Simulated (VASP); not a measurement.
Wanted: the native input for a VASP 6.6.1 run.

| Property | Result |
| --- | --- |
| Task | single point |
| Functional | PBE |
| Potentials or basis | VASP PAW PBE potentials, release 64 (Mn_pv, S) |
| Cutoff | 500 eV |
| k mesh | 9 × 9 × 9 |
| Occupations | fermi-dirac, width 0.15 eV |
| Spin | collinear spin, ferromagnetic start |
| Starting moments | [2.8, 0.0] μB |
| Hubbard terms | Mn d U = 2.9 eV, J = 0.9 eV |
| Dipole correction | no |
| LDAUTYPE | 1 |
| Hund's J | 0.9 |
| Further INCAR settings | ALGO = Normal; EDIFF = 1e-06; NBANDS = 20 |

The structure of MnS lies in POSCAR:

```
MnS
1.0
    0.0000000000      2.6721794119      2.6721794119
    2.6721794119      0.0000000000      2.6721794119
    2.6721794119      2.6721794119      0.0000000000
Mn S
1 1
Direct
    0.0000000000      0.0000000000      0.0000000000
    0.5000000000      0.5000000000      0.5000000000
```

The input as run:

INCAR

```
SYSTEM = MnS
  ALGO = Normal
  EDIFF = 1E-6
  ENCUT = 500
  GGA = PE
  GGA_COMPAT = .False.
  ISIF = 2
  ISMEAR = -1
  ISPIN = 2
  LASPH = .True.
  LCHARG = .False.
  LDAU = .True.
  LDAUJ = 0.9 0
  LDAUL = 2 -1
  LDAUPRINT = 1
  LDAUTYPE = 1
  LDAUU = 2.9 0
  LMAXMIX = 4
  LORBIT = 11
  LREAL = .False.
  LWAVE = .False.
  MAGMOM = 2.8 0
  NBANDS = 20
  NELM = 200
  PREC = Accurate
  SIGMA = 0.15
```

KPOINTS

```
k-points
0
Gamma
  9 9 9
  0 0 0
```

Potentials or basis: VASP PAW PBE potentials, release 64 (Mn_pv, S).

Run with:

```bash
$ cat potpaw_PBE.64/Mn_pv/POTCAR potpaw_PBE.64/S/POTCAR > POTCAR
$ mpirun -np 1 vasp_std > vasp.out
```

Results of the run:

```
Pressure                                              : -3.6 GPa
Band gap on the k mesh                                : 0.36 eV (least direct gap 1.96 eV)
Net moment                                            : 4.98 μB per cell
Site moments                                          : Mn +4.53; S +0.10 μB
Valence electrons inside the program's atomic spheres : Mn 11.23; S 3.74
```

Caveat: the cell stands under tension; an odd mesh through Γ misses points on the zone boundary, where band edges can lie; a cell with one magnetic atom can't hold antiferromagnetic order, which such compounds often take.

Wall time 78 s on 1 thread of Intel Xeon 8481C (shared host), peak memory 0.19 GiB.
